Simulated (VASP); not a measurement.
# Be2CdTe3 (P-3m1) in VASP: single point with PBE

Aim: the single point of Be2CdTe3 with PBE.

All numbers are computed with VASP 6.6.1; they aren't measurements. Logs are shortened: lines on timing, memory, paths and dates and some standing lists are left out, and cuts for length are marked.

### Step 1. The cell of the first run

Symmetry: P-3m1, No. 164, trigonal system. The conventional cell has a = 4.244 Å, b = 4.244 Å, c = 10.159 Å, α = 90.00°, β = 90.00°, γ = 120.00°. Within 3.0 Å of Be (site symmetry 3m) lie 4 Te at 2.30 to 2.69 Å. Cd (site symmetry -3m) has 6 Te at 2.96 Å within 3.9 Å. Te (site symmetry 3m) has 1 Be at 2.30 Å and 3 Cd at 2.96 Å within 3.0 Å. Within 3.6 Å of Te (site symmetry -3m) lie 6 Be at 2.69 Å.

### Step 2. Single point, PBE

INCAR reads:

```
SYSTEM = Be2CdTe3
ALGO = Normal ; EDIFF = 1E-6
ENCUT = 600 ; GGA = PE
GGA_COMPAT = .False. ; ISIF = 2
ISMEAR = 0 ; LASPH = .True.
LCHARG = .False. ; LREAL = .False.
LWAVE = .False. ; NBANDS = 26
NELM = 120 ; PREC = Accurate
SIGMA = 0.2
```

KPOINTS reads:

```
k-points
0
Gamma
  5 5 2
  0 0 0
```

POSCAR reads:

```
Be2CdTe3
1.0
    4.2440777276      0.0000000000      0.0000000000
   -2.1220388638      3.6754791277      0.0000000000
    0.0000000000      0.0000000000     10.1591290559
Be Cd Te
2 1 3
Direct
    0.3333333333      0.6666666667      0.1101119474
    0.6666666667      0.3333333333      0.8898880526
    0.0000000000      0.0000000000      0.5000000000
    0.3333333333      0.6666666667      0.3361030184
    0.6666666667      0.3333333333      0.6638969816
    0.0000000000      0.0000000000      0.0000000000
```

Potentials or basis: VASP PAW PBE potentials, release 64 (Be, Cd, Te).

Launch:

```bash
$ cat potpaw_PBE.64/Be/POTCAR potpaw_PBE.64/Cd/POTCAR potpaw_PBE.64/Te/POTCAR > POTCAR
$ mpirun -np 1 vasp_std > vasp.out
```

OUTCAR:

```text
SYSTEM = Be2CdTe3
   EDIFF = 1E-6
   ENCUT = 600
   GGA = PE
   ISIF = 2
   ISMEAR = 0
   LASPH = .True.
   LREAL = .False.
   NELM = 120
   PREC = Accurate

 ion  position               nearest neighbor table
   1  0.333  0.667  0.110-   4 2.30   6 2.69   6 2.69   6 2.69
   2  0.667  0.333  0.890-   5 2.30   6 2.69   6 2.69   6 2.69
   3  0.000  0.000  0.500-   4 2.96   5 2.96   4 2.96   5 2.96   5 2.96   4 2.96
   4  0.333  0.667  0.336-   1 2.30   3 2.96   3 2.96   3 2.96
   5  0.667  0.333  0.664-   2 2.30   3 2.96   3 2.96   3 2.96
   6  0.000  0.000  0.000-   1 2.69   2 2.69   1 2.69   2 2.69   2 2.69   1 2.69

  LATTYP: Found a hexagonal cell.
 ALAT       =     4.2440777276
 C/A-ratio  =     2.3937188968

  Lattice vectors:

 A1 = (   4.2440777276,   0.0000000000,   0.0000000000)
 A2 = (  -2.1220388638,   3.6754791277,   0.0000000000)
 A3 = (   0.0000000000,   0.0000000000,  10.1591290559)

Analysis of symmetry for initial positions (statically):
=====================================================================
 Subroutine PRICEL returns:
 Original cell was already a primitive cell.

 Routine SETGRP: Setting up the symmetry group for a
 hexagonal supercell.

 Subroutine GETGRP returns: Found 12 space group operations
 (whereof 12 operations were pure point group operations)
 out of a pool of 24 trial point group operations.

The static configuration has the point symmetry D_3d.

Analysis of symmetry for dynamics (positions and initial velocities):
=====================================================================
 Subroutine PRICEL returns:
 Original cell was already a primitive cell.

 Routine SETGRP: Setting up the symmetry group for a
 hexagonal supercell.

 Subroutine GETGRP returns: Found 12 space group operations
 (whereof 12 operations were pure point group operations)
 out of a pool of 24 trial point group operations.

The dynamic configuration has the point symmetry D_3d.

 Subroutine INISYM returns: Found 12 space group operations
 (whereof 12 operations are pure point group operations),
 and found     1 'primitive' translations

----------------------------------------------------------------------------------------

                                     Primitive cell

  volume of cell :     158.4724

  direct lattice vectors                    reciprocal lattice vectors
     4.244077728  0.000000000  0.000000000     0.235622452  0.136036686  0.000000000
    -2.122038864  3.675479128  0.000000000     0.000000000  0.272073372  0.000000000
     0.000000000  0.000000000 10.159129056     0.000000000  0.000000000  0.098433635

  length of vectors
     4.244077728  4.244077728 10.159129056     0.272073372  0.272073372  0.098433635

  position of ions in fractional coordinates (direct lattice)
     0.333333333  0.666666667  0.110111947
     0.666666667  0.333333333  0.889888053
     0.000000000  0.000000000  0.500000000
     0.333333333  0.666666667  0.336103018
     0.666666667  0.333333333  0.663896982
     0.000000000  0.000000000  0.000000000

  ion indices of the primitive-cell ions
   primitive index   ion index
                 1           1
                 2           2
                 3           3
                 4           4
                 5           5
                 6           6

----------------------------------------------------------------------------------------

 KPOINTS: k-points

Automatic generation of k-mesh.
 Grid dimensions read from file:
 generate k-points for:    5    5    2

 Generating k-lattice:

  Cartesian coordinates                     Fractional coordinates (reciprocal lattice)
     0.047124490  0.027207337  0.000000000     0.200000000  0.000000000  0.000000000
     0.000000000  0.054414674  0.000000000     0.000000000  0.200000000  0.000000000
     0.000000000  0.000000000  0.049216817     0.000000000  0.000000000  0.500000000

  Length of vectors
     0.054414674  0.054414674  0.049216817

  Shift w.r.t. Gamma in fractional coordinates (k-lattice)
     0.000000000  0.000000000  0.000000000

 Subroutine IBZKPT returns following result:
 ===========================================

 Found     10 irreducible k-points:

 Following reciprocal coordinates:
            Coordinates               Weight
  0.000000  0.000000  0.000000      1.000000
  0.200000  0.000000  0.000000      6.000000
  0.400000  0.000000  0.000000      6.000000
  0.200000  0.200000  0.000000      6.000000
  0.400000  0.200000  0.000000      6.000000
  0.000000  0.000000  0.500000      1.000000
  0.200000  0.000000  0.500000      6.000000
  0.400000  0.000000  0.500000      6.000000
  0.200000  0.200000  0.500000      6.000000
  0.400000  0.200000  0.500000      6.000000
   k-points           NKPTS =     10   k-points in BZ     NKDIM =     10   number of bands    NBANDS=     26
   number of dos      NEDOS =    301   number of ions     NIONS =      6
   total plane-waves  NPLWV = 108864
   dimension x,y,z NGX =    36 NGY =   36 NGZ =   84
   dimension x,y,z NGXF=    72 NGYF=   72 NGZF=  168
   ions per type =               2   1   3
   NGX,Y,Z   is equivalent  to a cutoff of  14.10, 14.10, 13.75 a.u.
   NGXF,Y,Z  is equivalent  to a cutoff of  28.20, 28.20, 27.49 a.u.
 SYSTEM =  Be2CdTe3
   PREC   = accura    normal or accurate (medium, high low for compatibility)
   ISTART =      0    job   : 0-new  1-cont  2-samecut
   ICHARG =      2    charge: 1-file 2-atom 10-const
   ISPIN  =      1    spin polarized calculation?
   LNONCOLLINEAR =      F non collinear calculations
   LSORBIT =      F    spin-orbit coupling
   LASPH  =      T    aspherical Exc in radial PAW
   ENCUT  =  600.0 eV  44.10 Ry    6.64 a.u.   8.48  8.48 20.29*2*pi/ulx,y,z
   NELM   =    120;   NELMIN=  2; NELMDL= -5     # of ELM steps
   EDIFF  = 0.1E-05   stopping-criterion for ELM
   LREAL  =      F    real-space projection
   EDIFFG = 0.1E-04   stopping-criterion for IOM
   NSW    =      0    number of steps for IOM
   IBRION =     -1    ionic relax: 0-MD 1-quasi-New 2-CG
   NFREE  =      0    steps in history (QN), initial steepest desc. (CG)
   ISIF   =      2    stress and relaxation
   ISYM   =      2    0-nonsym 1-usesym 2-fastsym
   POTIM  = 0.5000    time-step for ionic-motion
   TEBEG  =    0.0;   TEEND  =   0.0 temperature during run
   PSTRESS=    0.0 pullay stress
   NELECT =      34.0000    total number of electrons
   NUPDOWN=      -1.0000    fix difference up-down
   EMIN   =  10.00;   EMAX   =-10.00  energy-range for DOS
   EFERMI =   0.00;   METHOD = LEGACY
   ISMEAR =     0;   SIGMA  =   0.20  broadening in eV -4-tet -1-fermi 0-gaus
   EFERMI_NEDOS =   21; number of points for ismear=-14 and -15
   IALGO  =     38    algorithm
   IMIX   =      4    mixing-type and parameters
     AMIX     =   0.40;   BMIX     =  1.00
     AMIX_MAG =   1.60;   BMIX_MAG =  1.00
  volume/ion in A,a.u.               =      26.41       178.24
  Fermi-wavevector in a.u.,A,eV,Ry     =   0.980054  1.852033 13.068468  0.960505
  Thomas-Fermi vector in A             =   2.110954
   LORBIT       =      0    0 simple, 1 ext, 2 COOP (PROOUT), +10 PAW based schemes
   GGA     = PE    functional components
   LHFCALC =     F    Hartree Fock is set to
   AEXX    =    0.0000 exact exchange contribution
   IVDW    =     0    specifies the selected vdW correction
   LEPSILON=     F    determine dielectric tensor
   LRPA    =     F    only Hartree local field effects (RPA)
 non-spin polarized calculation
 Gauss-broadening in eV      SIGMA  =   0.20
  energy-cutoff  :      600.00
  volume of cell :      158.47
 maximum number of plane-waves:      5344
 NGX is ok and might be reduce to    36

 number of electron      33.9999997 magnetization

 Free energy of the ion-electron system (eV)
  ---------------------------------------------------
  ext. energy  EPLUGINS =         0.00000000
  ---------------------------------------------------
  free energy    TOTEN  =       -17.44469140 eV

  energy without entropy =      -17.39282798  energy(sigma->0) =      -17.41875969

 E-fermi :   4.3697     XC(G=0):  -8.9698

 val. band max:        4.2671354404   @ k =   0.4000   0.0000   0.5000
 cond. band min:       4.3939244010   @ k =   0.0000   0.0000   0.5000
 fundamental gap:      0.1267889606
 Fermi energy:         4.3696869935

 k-point     1 :       0.0000    0.0000    0.0000
  band No.  band energies     occupation
      1      -8.2601      2.00000
      2      -7.1057      2.00000
      3      -6.5293      2.00000
      4      -4.2094      2.00000
      5      -4.2094      2.00000
      6      -4.0698      2.00000
[... 18 lines left out ...]
     25       8.8867      0.00000
     26       9.4646      0.00000

 k-point     2 :       0.2000    0.0000    0.0000
  band No.  band energies     occupation
      1      -8.0098      2.00000
      2      -6.8804      2.00000
      3      -6.4833      2.00000
      4      -4.1788      2.00000
      5      -4.1278      2.00000
      6      -4.0286      2.00000
[... 18 lines left out ...]
     25       8.9889      0.00000
     26       9.7497      0.00000

 k-point     3 :       0.4000    0.0000    0.0000
  band No.  band energies     occupation
      1      -7.4901      2.00000
      2      -6.5139      2.00000
      3      -6.3733      2.00000
      4      -4.1529      2.00000
      5      -4.1016      2.00000
      6      -3.9670      2.00000
[... 166 lines left out ...]
 k-point     9 :       0.2000    0.2000    0.5000
  band No.  band energies     occupation
      1      -7.6038      2.00000
      2      -6.6193      2.00000
      3      -6.3741      2.00000
      4      -4.1244      2.00000
      5      -4.0694      2.00000
      6      -4.0079      2.00000
[... 18 lines left out ...]
     25      10.1804      0.00000
     26      10.3585      0.00000

 k-point    10 :       0.4000    0.2000    0.5000
  band No.  band energies     occupation
      1      -7.2951      2.00000
      2      -6.4254      2.00000
      3      -6.3217      2.00000
      4      -4.0659      2.00000
      5      -4.0448      2.00000
      6      -3.9697      2.00000
[... 18 lines left out ...]
     25      10.1200      0.00000
     26      10.7396      0.00000

------------------------ aborting loop because EDIFF is reached ----------------------------------------

  FORCE on cell =-STRESS in cart. coord.  units (eV):
  Direction    XX          YY          ZZ          XY          YZ          ZX
  --------------------------------------------------------------------------------------
  -------------------------------------------------------------------------------------
  Total       -0.2104408     -0.2104408     -0.2819232     -0.0000000      0.0000000      0.0000000
  in kB       -2.1275841     -2.1275841     -2.8502806     -0.0000000      0.0000000      0.0000000
  external PRESSURE =      -2.3684830 kB  Pullay stress =       0.0000000 kB

 VOLUME and BASIS-vectors are now :
 -----------------------------------------------------------------------------
  energy-cutoff  :      600.00
  volume of cell :      158.47
      direct lattice vectors                 reciprocal lattice vectors
     4.244077728  0.000000000  0.000000000     0.235622452  0.136036686  0.000000000
    -2.122038864  3.675479128  0.000000000     0.000000000  0.272073372  0.000000000
     0.000000000  0.000000000 10.159129056     0.000000000  0.000000000  0.098433635

 POSITION                                       TOTAL-FORCE (eV/Angst)
 -----------------------------------------------------------------------------------
     -0.00000      2.45032      1.11864         0.000000     -0.000000      0.004343
      2.12204      1.22516      9.04049         0.000000     -0.000000     -0.004343
      0.00000      0.00000      5.07956         0.000000     -0.000000      0.000000
     -0.00000      2.45032      3.41451        -0.000000      0.000000     -0.018411
      2.12204      1.22516      6.74462         0.000000     -0.000000      0.018411
      0.00000      0.00000      0.00000         0.000000     -0.000000      0.000000
 -----------------------------------------------------------------------------------
    total drift:                                0.000000     -0.000000     -0.000000

  FREE ENERGIE OF THE ION-ELECTRON SYSTEM (eV)
  ---------------------------------------------------
  free  energy   TOTEN  =       -17.4446914041 eV

  energy  without entropy=      -17.3928279782  energy(sigma->0) =      -17.41875969
```

It took 55 s on 1 thread of Intel Xeon 8481C, shared host; peak memory 0.34 GiB.

What came out:

| Quantity | Value |
| --- | --- |
| Free energy | -17.4447 eV |
| Pressure | -0.2 GPa |
| Largest force | 0.018 eV/Å |
| Band gap on the k mesh | zero (bands 17 and 18 overlap by 0.15 eV) |

Forces on the atoms (eV/Å):
```
Be   0.000  0.000  0.004
Be   0.000  0.000 -0.004
Cd   0.000  0.000  0.000
Te   0.000  0.000 -0.018
Te   0.000  0.000  0.018
Te   0.000  0.000  0.000
```

Levels at points of the mesh, in eV from the Fermi level:
| k point | band 14 | band 15 | band 16 | band 17 | band 18 | band 19 | band 20 | band 21 |
| --- | --- | --- | --- | --- | --- | --- | --- | --- |
| (0.00, 0.00, 0.00) | -0.30 | -0.30 | -0.25 | -0.25 | 0.29 | 1.75 | 1.75 | 2.13 |
| (0.00, 0.00, 0.50) | -0.52 | -0.52 | 0.02 | 0.02 | 0.45 | 1.64 | 1.64 | 2.87 |

Caveat: semilocal functionals underestimate gaps, and a narrow one can read as zero; spin-orbit coupling is left out, which moves the levels of the heavy elements.

The gap in the log of VASP goes by the Fermi energy; the results here count the filled bands.